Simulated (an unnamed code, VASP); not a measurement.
BeBi3 in VASP and in the unnamed code

Contents of INCAR:

```
SYSTEM = BeBi3
PREC = Accurate
ENCUT = 600
EDIFF = 1E-6
ISMEAR = 0
SIGMA = 0.1
LREAL = .FALSE.
LASPH = .TRUE.
NELM = 60
ALGO = Fast
ISIF = 3
LWAVE = .FALSE.
LCHARG = .FALSE.
GGA = PE
IBRION = 2
NSW = 90
EDIFFG = -0.04
```

Contents of KPOINTS:

```
Automatic mesh
0
G
  4 4 4
  0 0 0
```

File POSCAR:

```
BeBi3
1.0
    4.6042771891      0.0000000000      0.0000000000
    0.0000000000      4.6042771891      0.0000000000
    0.0000000000      0.0000000000      4.6042771891
Be Bi
1 3
Direct
    0.0000000000      0.0000000000      0.0000000000
    0.0000000000      0.5000000000      0.5000000000
    0.5000000000      0.0000000000      0.5000000000
    0.5000000000      0.5000000000      0.0000000000
```

Input for the unnamed code:

```yaml
crystal:
  lattice:
    - [4.6042771891, 0.0, 0.0]
    - [0.0, 4.6042771891, 0.0]
    - [0.0, 0.0, 4.6042771891]
  atoms:
    - { symbol: Be, position: [0.0, 0.0, 0.0] }
    - { symbol: Bi, position: [0.0, 0.5, 0.5] }
    - { symbol: Bi, position: [0.5, 0.0, 0.5] }
    - { symbol: Bi, position: [0.5, 0.5, 0.0] }
basis:
  ecutwfc: 420
kpoints:
  mp_grid: { grid: [4, 4, 4] }
hamiltonian:
  xc: pbe
scf:
  occupations: { method: gaussian, width: 0.1 }
  lower_state_search: "off"
output:
  forces: true
  stress: true
  eigenvalues: true
relax:
  adjacent_minimum: "off"
  f_tol: 0.04
  max_steps: 70
  cell: { stress_tol: 0.4 }
```

Alike in both runs: task relaxation of cell and atoms; functional PBE; k mesh 4 × 4 × 4; occupations gaussian, width 0.1 eV; no spin polarisation.

|  | VASP | unnamed code |
| --- | --- | --- |
| version | VASP 6.6.1 | unnamed code |
| potentials or method | VASP PAW PBE potentials, release 64 (Be, Bi_d), cutoff 600 eV | scalar-relativistic, plane waves, PAW |
| valence electrons in the cell | 47 | 47 |

|  | VASP | unnamed code | unnamed code less VASP |
| --- | --- | --- | --- |
| gap on the k mesh at the Fermi level, each at its own relaxed structure (eV) | none | none | - |
| relaxed volume (Å³/atom) | 28.08 | 28.15 | +0.065 |
| relaxed length of the cell vector where the two differ most in proportion (Å) | 4.825 | 4.829 | +0.0037 |

A gap of «none» marks a metal or a gap that the smearing closes.

Neither program's run includes spin-orbit coupling. Noted on VASP's run: the volume moved by over 15 %.

Cost of the runs:

- unnamed code: 5.7 s of wall time on 1 thread of an Intel Xeon Platinum 8488C (Sapphire Rapids), started by `dft run input.yaml --threads 1 --pin off --max-ram 2560MiB --backend cpu --events-out ev --progress --plain --runs-dir out`.

Each run was timed once on a shared host, so it is rough. The unnamed code's time covers its whole relaxation, of 3 steps. The unnamed code was a development build. These times show the scale of the cost.
